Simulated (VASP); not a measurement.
# DyMgF (P-6m2) in VASP: notebook

The runs below take DyMgF through relaxation of cell and atoms, with PBE.

Everything below comes from runs of VASP 6.6.1. Logs are shortened: lines on timing, memory, paths and dates and some standing lists are left out, and cuts for length are marked.

## (1) The cell of the first run

It takes space group P-6m2 (No. 187, hexagonal). The conventional cell has a = 3.571 Å, b = 3.571 Å, c = 4.759 Å, α = 90.00°, β = 90.00°, γ = 120.00°. Within 2.7 Å of Dy (site symmetry -6m2) lie 3 F at 2.06 Å. Mg (site symmetry -6m2) has 2 F at 2.38 Å and 6 Dy at 3.15 Å within 3.2 Å. F (site symmetry -6m2) has 3 Dy at 2.06 Å and 2 Mg at 2.38 Å within 2.7 Å.

The cell was generated, and may not be a known phase.

## (2) Relaxation of cell and atoms, PBE

INCAR

```
  PREC = Accurate
  ENCUT = 600
  EDIFF = 1E-7
  ISMEAR = 0
  SIGMA = 0.2
  LREAL = False
  LASPH = True
  NELM = 200
  ALGO = Normal
  ISIF = 3
  LWAVE = False
  LCHARG = False
  GGA = PE
  IBRION = 2
  NSW = 36
  EDIFFG = -0.08
  GGA_COMPAT = False
  NELMIN = 4
  LMAXMIX = 6
```

KPOINTS

```
regular mesh
0
Gamma
  6 6 4
```

POSCAR

```
DyMgF
1.0
    3.5708837200      0.0000000000      0.0000000000
   -1.7854418600      3.0924760100      0.0000000000
    0.0000000000      0.0000000000      4.7588134500
Dy Mg F
1 1 1
Direct
    0.0000000000      0.0000000000      0.0000000000
    0.3333333300      0.6666666700      0.5000000000
    0.3333333300      0.6666666700      0.0000000000
```

Potentials or basis: VASP PAW PBE potentials, release 64 (Dy_3, Mg, F), 4f in core.

Command:

```
> cat potpaw_PBE.64/Dy_3/POTCAR potpaw_PBE.64/Mg/POTCAR potpaw_PBE.64/F/POTCAR > POTCAR
> mpirun -np 1 vasp_std > vasp.out
```

OUTCAR:

```text
PREC = Accurate
   ENCUT = 600
   EDIFF = 1E-7
   ISMEAR = 0
   LREAL = False
   LASPH = True
   NELM = 200
   ISIF = 3
   GGA = PE
   IBRION = 2
   NSW = 36
   EDIFFG = -0.08
   NELMIN = 4

 ion  position               nearest neighbor table
   1  0.000  0.000  0.000-   3 2.06   3 2.06   3 2.06   2 3.15   2 3.15   2 3.15   2 3.15   2 3.15
                             2 3.15
   2  0.333  0.667  0.500-   3 2.38   3 2.38   1 3.15   1 3.15   1 3.15   1 3.15   1 3.15   1 3.15

   3  0.333  0.667  0.000-   1 2.06   1 2.06   1 2.06   2 2.38   2 2.38

  LATTYP: Found a hexagonal cell.
 ALAT       =     3.5708837200
 C/A-ratio  =     1.3326710762

  Lattice vectors:

 A1 = (   3.5708837200,   0.0000000000,   0.0000000000)
 A2 = (  -1.7854418600,   3.0924760100,   0.0000000000)
 A3 = (   0.0000000000,   0.0000000000,   4.7588134500)

Analysis of symmetry for initial positions (statically):
=====================================================================
 Subroutine PRICEL returns:
 Original cell was already a primitive cell.

 Routine SETGRP: Setting up the symmetry group for a
 hexagonal supercell.

 Subroutine GETGRP returns: Found 12 space group operations
 (whereof 12 operations were pure point group operations)
 out of a pool of 24 trial point group operations.

The static configuration has the point symmetry D_3h.

Analysis of symmetry for dynamics (positions and initial velocities):
=====================================================================
 Subroutine PRICEL returns:
 Original cell was already a primitive cell.

 Routine SETGRP: Setting up the symmetry group for a
 hexagonal supercell.

 Subroutine GETGRP returns: Found 12 space group operations
 (whereof 12 operations were pure point group operations)
 out of a pool of 24 trial point group operations.

The dynamic configuration has the point symmetry D_3h.

 Subroutine INISYM returns: Found 12 space group operations
 (whereof 12 operations are pure point group operations),
 and found     1 'primitive' translations

----------------------------------------------------------------------------------------

                                     Primitive cell

  volume of cell :      52.5510

  direct lattice vectors                    reciprocal lattice vectors
     3.570883720  0.000000000  0.000000000     0.280042723  0.161682742  0.000000000
    -1.785441860  3.092476010  0.000000000     0.000000000  0.323365483  0.000000000
     0.000000000  0.000000000  4.758813450     0.000000000  0.000000000  0.210136415

  length of vectors
     3.570883720  3.570883715  4.758813450     0.323365483  0.323365483  0.210136415

  position of ions in fractional coordinates (direct lattice)
     0.000000000  0.000000000  0.000000000
[... 72 lines left out ...]
   LSORBIT =      F    spin-orbit coupling
   LASPH  =      T    aspherical Exc in radial PAW
   ENCUT  =  600.0 eV  44.10 Ry    6.64 a.u.   7.13  7.13  9.50*2*pi/ulx,y,z
   NELM   =    200;   NELMIN=  4; NELMDL= -5     # of ELM steps
   EDIFF  = 0.1E-06   stopping-criterion for ELM
   LREAL  =      F    real-space projection
   EDIFFG = -.8E-01   stopping-criterion for IOM
   NSW    =     36    number of steps for IOM
   IBRION =      2    ionic relax: 0-MD 1-quasi-New 2-CG
   NFREE  =      1    steps in history (QN), initial steepest desc. (CG)
   ISIF   =      3    stress and relaxation
   ISYM   =      2    0-nonsym 1-usesym 2-fastsym
   POTIM  = 0.5000    time-step for ionic-motion
   TEBEG  =    0.0;   TEEND  =   0.0 temperature during run
   PSTRESS=    0.0 pullay stress
   NELECT =      18.0000    total number of electrons
   NUPDOWN=      -1.0000    fix difference up-down
   EMIN   =  10.00;   EMAX   =-10.00  energy-range for DOS
   EFERMI =   0.00;   METHOD = LEGACY
   ISMEAR =     0;   SIGMA  =   0.20  broadening in eV -4-tet -1-fermi 0-gaus
   EFERMI_NEDOS =   21; number of points for ismear=-14 and -15
   IALGO  =     38    algorithm
   IMIX   =      4    mixing-type and parameters
     AMIX     =   0.40;   BMIX     =  1.00
     AMIX_MAG =   1.60;   BMIX_MAG =  1.00
  volume/ion in A,a.u.               =      17.52       118.21
  Fermi-wavevector in a.u.,A,eV,Ry     =   1.145439  2.164566 17.851269  1.312031
  Thomas-Fermi vector in A             =   2.282128
   LORBIT       =      0    0 simple, 1 ext, 2 COOP (PROOUT), +10 PAW based schemes
   GGA     = PE    functional components
   LHFCALC =     F    Hartree Fock is set to
   AEXX    =    0.0000 exact exchange contribution
   IVDW    =     0    specifies the selected vdW correction
   LEPSILON=     F    determine dielectric tensor
   LRPA    =     F    only Hartree local field effects (RPA)
 conjugate gradient relaxation of ions
 non-spin polarized calculation
 Gauss-broadening in eV      SIGMA  =   0.20
  energy-cutoff  :      600.00
  volume of cell :       52.55
 maximum number of plane-waves:      1797
 NGX is ok and might be reduce to    30
   NGX = 15   NGY = 15   NGZ = 19

--------------------------------------- Ionic step        1  -------------------------------------------

 number of electron      17.9999999 magnetization

 Free energy of the ion-electron system (eV)
  ---------------------------------------------------
  ext. energy  EPLUGINS =         0.00000000
  ---------------------------------------------------
  free energy    TOTEN  =       -10.38972778 eV

  energy without entropy =      -10.32870135  energy(sigma->0) =      -10.35921456

 E-fermi :   4.9611     XC(G=0): -10.1090

 val. band max:        4.8955463380   @ k =   0.3333   0.1667   0.2500
 cond. band min:       5.0044495074   @ k =   0.3333   0.1667   0.0000
 fundamental gap:      0.1089031694
 Fermi energy:         4.9610994100

 k-point     1 :       0.0000    0.0000    0.0000
  band No.  band energies     occupation
      1     -23.9966      2.00000
      2     -19.2475      2.00000
      3     -19.2475      2.00000
      4     -19.1143      2.00000
      5      -5.8471      2.00000
      6      -5.8471      2.00000
      7      -5.2453      2.00000
      8      -0.8958      2.00000
      9       5.6703      0.00000
     10       7.3366      0.00000
     11       7.9094      0.00000
     12       7.9094      0.00000
     13      10.1905      0.00000
[... 502 lines left out ...]
--------------------------------------- Ionic step        6  -------------------------------------------

 number of electron      17.9999988 magnetization

 Free energy of the ion-electron system (eV)
  ---------------------------------------------------
  ext. energy  EPLUGINS =         0.00000000
  ---------------------------------------------------
  free energy    TOTEN  =       -11.78748914 eV

  energy without entropy =      -11.74030755  energy(sigma->0) =      -11.76389834

 E-fermi :   2.6175     XC(G=0):  -8.6924

 val. band max:        2.6081348968   @ k =   0.3333   0.3333   0.5000
 cond. band min:       2.6937058113   @ k =   0.3333   0.1667   0.2500
 fundamental gap:      0.0855709145
 Fermi energy:         2.6175261839

 k-point     1 :       0.0000    0.0000    0.0000
  band No.  band energies     occupation
      1     -24.4427      2.00000
      2     -22.0763      2.00000
      3     -22.0763      2.00000
      4     -22.0286      2.00000
      5      -6.5061      2.00000
      6      -6.5061      2.00000
      7      -5.6122      2.00000
      8      -2.0530      2.00000
      9       2.9217      0.03148
     10       3.2817      0.00000
     11       5.1499      0.00000
     12       5.1499      0.00000
     13       6.2941      0.00000
[... 348 lines left out ...]
  FREE ENERGIE OF THE ION-ELECTRON SYSTEM (eV)
  ---------------------------------------------------
  free  energy   TOTEN  =       -11.7874891400 eV

  energy  without entropy=      -11.7403075491  energy(sigma->0) =      -11.76389834

 reached required accuracy - stopping structural energy minimisation
```

Run time: 98 s. Hardware: 1 thread of Intel Xeon Platinum 8488C (Sapphire Rapids), shared host; peak memory 0.21 GiB.

Results:

```
Free energy                           : -11.7875 eV
Relaxed volume                        : 25.02 Å³/atom
Relaxed cell                          : a = 3.851 Å, b = 3.851 Å, c = 5.843 Å, α = 90.00°, β = 90.00°, γ = 120.00°
Space group after relaxing (to 0.1 Å) : P-6m2 (No. 187)
Energy gained by relaxing             : 465.9 meV/atom
Ionic steps                           : 6
Pressure after relaxing               : -0.3 GPa
Band gap on the k mesh                : zero (bands 9 and 10 overlap by 0.84 eV)
```

Stress tensor (GPa, compression positive):
```
-0.38  0.00  0.00
 0.00 -0.38  0.00
 0.00  0.00 -0.18
```

The path:
```tsv
step	energy change (eV)	largest force (eV/Å)	pressure (GPa)	volume (Å³)
1	0.0000	0.0000	26.99	52.55
2	-1.1040	0.0000	-3.90	78.31
3	-1.2135	0.0000	0.74	70.25
4	-1.2141	0.0000	0.37	70.77
5	-1.2872	0.0000	0.13	71.94
6	-1.3978	0.0000	-0.31	75.05
```

Final structure:
```
CELL_PARAMETERS angstrom
3.85121 0.00000 0.00000
-1.92560 3.33525 0.00000
0.00000 0.00000 5.84257
ATOMIC_POSITIONS crystal
Dy 0.00000 0.00000 0.00000
Mg 0.33333 0.66667 0.50000
F 0.33333 0.66667 0.00000
```

Levels at points of the mesh, in eV from the Fermi level:
```csv
k point,band 7,band 8,band 9,band 10,band 11,band 12
"(0.00, 0.00, 0.00)",-8.23,-4.67,0.30,0.66,2.53,2.53
"(0.50, 0.00, 0.00)",-8.39,-1.71,-1.09,0.40,0.97,1.79
"(0.00, 0.00, 0.50)",-8.30,-3.49,-2.37,1.10,2.40,2.40
"(0.50, 0.00, 0.50)",-8.39,-1.19,-0.49,-0.18,0.87,1.51
```

Caveat: the volume moved by over 15 % at a fixed basis, so the end points are rough; spin-orbit coupling is left out, which moves the levels of the heavy elements; the 4f electrons are frozen in the core, so they carry no moment and show no levels; the run has no spin polarisation. With open d or f shells a metallic result of PBE can be an artefact of self-interaction; +U or a hybrid may open a gap.

## (3) Relaxation of cell and atoms, PBE

This run uses another cell than the first one, of 23.70 Å³/atom.

INCAR

```
SYSTEM = DyMgF
PREC = Accurate
ENCUT = 600
EDIFF = 1E-7
ISMEAR = 0
SIGMA = 0.1
LREAL = .False.
LASPH = .True.
NELM = 200
ALGO = Normal
ISIF = 3
LWAVE = .False.
LCHARG = .False.
GGA = PE
IBRION = 2
NSW = 90
EDIFFG = -0.04
GGA_COMPAT = .False.
NELMIN = 4
LMAXMIX = 6
```

KPOINTS

```
regular mesh
0
Gamma
  6 6 4
  0 0 0
```

POSCAR

```
DyMgF
1.0
    3.8641637748      0.0000000000      0.0000000000
   -1.9320818874      3.3464639934      0.0000000000
    0.0000000000      0.0000000000      5.4993433411
Dy Mg F
1 1 1
Direct
    0.6666666667      0.3333333333      0.5000000000
    0.0000000000      0.0000000000      0.0000000000
    0.3333333333      0.6666666667      0.5000000000
```

Potentials or basis: VASP PAW PBE potentials, release 64 (Dy_3, Mg, F), 4f in core.

Command:

```
> cat potpaw_PBE.64/Dy_3/POTCAR potpaw_PBE.64/Mg/POTCAR potpaw_PBE.64/F/POTCAR > POTCAR
> mpirun -np 1 vasp_std > vasp.out
```

Wall time 58 s (1 thread of Intel Xeon Platinum 8488C (Sapphire Rapids), shared host); peak memory 0.24 GiB.

It converged, with:

```yaml
Free_energy: -12.3432 eV
Relaxed_volume: 24.59 Å³/atom
Relaxed_cell: a = 3.868 Å, b = 3.868 Å, c = 5.695 Å, α = 90.00°, β = 90.00°, γ = 120.00°
Space_group_after_relaxing_to_0.1_Å: P-6m2 (No. 187)
Energy_gained_by_relaxing: 5.7 meV/atom
Ionic_steps: 4
Pressure_after_relaxing: -0.1 GPa
Band_gap_on_the_k_mesh: zero (bands 9 and 10 overlap by 1.05 eV)
```

Stress tensor (GPa, compression positive):
```
-0.21  0.00  0.00
 0.00 -0.21  0.00
 0.00  0.00  0.06
```

The path:
```
step  energy change (eV)  largest force (eV/Å)  pressure (GPa)  volume (Å³)
   1              0.0000                0.0000            1.11        71.11
   2             -0.0110                0.0000            0.07        72.81
   3             -0.0124                0.0000           -0.47        73.78
   4             -0.0170                0.0000           -0.12        73.78
```

Final structure:
```
Dy Mg F
1.0
     3.86791    0.00000    0.00000
    -1.93395    3.34971    0.00000
     0.00000    0.00000    5.69469
Dy Mg F
1 1 1
Direct
  0.66667 0.33333 0.50000
  0.00000 0.00000 0.00000
  0.33333 0.66667 0.50000
```

Levels at points of the mesh, in eV from the Fermi level:
```csv
k point,band 5,band 6,band 7,band 8,band 9,band 10,band 11,band 12,band 13
"(0.00, 0.00, 0.00)",-8.46,-8.46,-7.40,-4.60,0.54,0.83,2.83,2.83,4.42
"(0.50, 0.00, 0.00)",-8.38,-7.73,-7.60,-1.80,-0.92,0.31,1.43,2.09,4.16
"(0.00, 0.00, 0.50)",-8.46,-8.46,-7.49,-3.38,-2.22,1.52,2.66,2.66,4.52
"(0.50, 0.00, 0.50)",-8.38,-7.73,-7.64,-1.45,-0.28,-0.17,1.28,1.73,3.62
```

Caveat: spin-orbit coupling is left out, which moves the levels of the heavy elements; the 4f electrons are frozen in the core, so they carry no moment and show no levels; the run has no spin polarisation. Spin polarisation is off, so any magnetic state and its effect on volume and gap are missing.

## (4) Relaxation of cell and atoms, PBE

This run uses another cell than the first one, of 18.43 Å³/atom.

INCAR: that of step 3 with these lines changed.

```diff
@@ -5,3 +5,3 @@
 ISMEAR = 0
-SIGMA = 0.1
+SIGMA = 0.2
 LREAL = .False.
@@ -15,4 +15,4 @@
 IBRION = 2
-NSW = 90
-EDIFFG = -0.04
+NSW = 36
+EDIFFG = -0.08
 GGA_COMPAT = .False.
```

KPOINTS

```
Automatic mesh
0
Gamma
  5 5 6
  0 0 0
```

POSCAR

```
DyMgF
1.0
    4.2896588900      0.0000000000      0.0000000000
   -2.1448294400      3.7149535700      0.0000000000
    0.0000000000      0.0000000000      3.4696641900
Dy Mg F
1 1 1
Direct
    0.6666666700      0.3333333300      0.0000000000
    0.3333333300      0.6666666700      0.5000000000
    0.0000000000      0.0000000000      0.5000000000
```

Command:

```
> cat potpaw_PBE.64/Dy_3/POTCAR potpaw_PBE.64/Mg/POTCAR potpaw_PBE.64/F/POTCAR > POTCAR
> mpirun -np 1 vasp_std > vasp.out
```

Run time: 2.7 min. Hardware: 1 thread of Intel Xeon 8481C, shared host; peak memory 0.22 GiB.

Results (log left out):

* Free energy: -10.8836 eV
* Relaxed volume: 20.07 Å³/atom
* Relaxed cell: a = 3.736 Å, b = 3.736 Å, c = 4.983 Å, α = 90.00°, β = 90.00°, γ = 120.00°
* Space group after relaxing (to 0.1 Å): P-6m2 (No. 187)
* Energy gained by relaxing: 153.3 meV/atom
* Ionic steps: 18
* Pressure after relaxing: 0.1 GPa
* Band gap on the k mesh: zero (filled and empty bands touch)

Stress tensor (GPa, compression positive):
```
0.02 0.00 0.00
0.00 0.02 0.00
0.00 0.00 0.30
```

Step by step:
```csv
step,energy change (eV),largest force (eV/Å),pressure (GPa),volume (Å³)
1,0.0000,0.0000,7.74,55.29
2,-0.2003,0.0000,0.39,62.71
3,-0.2034,0.0000,-0.57,64.07
4,-0.2034,0.0000,-0.45,63.88
5,-0.2229,0.0000,-0.40,63.72
6,-0.2681,0.0000,-0.12,63.11
7,-0.3354,0.0000,1.04,61.33
8,-0.3928,0.0000,5.37,55.85
9,-0.2082,0.0000,8.90,52.65
10,-0.3872,0.0000,5.60,55.59
11,-0.3966,0.0000,5.08,55.80
12,-0.4074,0.0000,3.53,56.39
13,-0.4076,0.0000,3.68,56.33
14,-0.4141,0.0000,3.44,56.55
15,-0.4306,0.0000,2.75,57.22
16,-0.4518,0.0000,1.50,58.55
17,-0.4565,0.0000,-0.63,61.21
18,-0.4599,0.0000,0.11,60.21
```

Final structure:
```cif
data_structure
_symmetry_space_group_name_H-M 'P 1'
_symmetry_Int_Tables_number 1
_cell_length_a 3.7355
_cell_length_b 3.7355
_cell_length_c 4.9826
_cell_angle_alpha 90.000
_cell_angle_beta 90.000
_cell_angle_gamma 120.000
_cell_volume 60.21
loop_
_atom_site_label
_atom_site_type_symbol
_atom_site_fract_x
_atom_site_fract_y
_atom_site_fract_z
_atom_site_occupancy
Dy1 Dy 0.66667 0.33333 0.00000 1
Mg1 Mg 0.33333 0.66667 0.50000 1
F1 F 0.00000 0.00000 0.50000 1
```

Levels at points of the mesh, in eV from the Fermi level:
| k point | band 7 | band 8 | band 9 | band 10 | band 11 | band 12 |
| --- | --- | --- | --- | --- | --- | --- |
| (0.00, 0.00, 0.00) | -6.81 | -4.70 | -0.99 | 1.62 | 1.62 | 2.31 |
| (0.00, 0.00, 0.50) | -7.11 | -2.80 | -2.06 | 1.52 | 1.56 | 1.56 |

Caveat: a cell axis changed by over 15 % at a fixed basis, so the end point is rough; spin-orbit coupling is left out, which moves the levels of the heavy elements; the 4f electrons are frozen in the core, so they carry no moment and show no levels; the run has no spin polarisation. With open d or f shells a metallic result of PBE can be an artefact of self-interaction; +U or a hybrid may open a gap.

[end of part 1 of 2]

The gap in the log of VASP goes by the Fermi energy; the results here count the filled bands.